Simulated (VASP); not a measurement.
SiNi2, 6 atoms in the cell. The typed cell holds 6 atoms: a = 4.614 Å, b = 4.464 Å, c = 4.379 Å, α = 104.93°, β = 106.97°, γ = 117.87°. 

| Item | Value |
| --- | --- |
| Program | VASP 6.6.1 |
| Task | single point |
| Functional | r2SCAN |
| Potentials or basis | VASP PAW PBE potentials, release 64 (Ni, Si) |
| Cutoff | 660 eV |
| k mesh | 5 × 5 × 5, shifted |
| Occupations | gaussian, width 0.0235 eV |
| Spin | no spin polarisation |
| Dipole correction | no |
| Further INCAR settings | ALGO = Normal; EDIFF = 1e-06; NBANDS = 33 |

Potentials or basis: VASP PAW PBE potentials, release 64 (Ni, Si).

Launch:

```bash
$ cat potpaw_PBE.64/Ni/POTCAR potpaw_PBE.64/Si/POTCAR > POTCAR
$ cp INCAR.step1 INCAR
$ mpirun -np 1 vasp_std > vasp.out
$ cp INCAR.step2 INCAR
$ mpirun -np 1 vasp_std > vasp.out
```

Hardware: 1 thread of Oxide Virtual Turin-like Processor, with other jobs on the host.

Task: How long does it take, and how much memory?

Result: Run time: 23 min on 1 thread of Oxide Virtual Turin-like Processor (shared host), peak memory 0.32 GiB. Counts: k points 63.
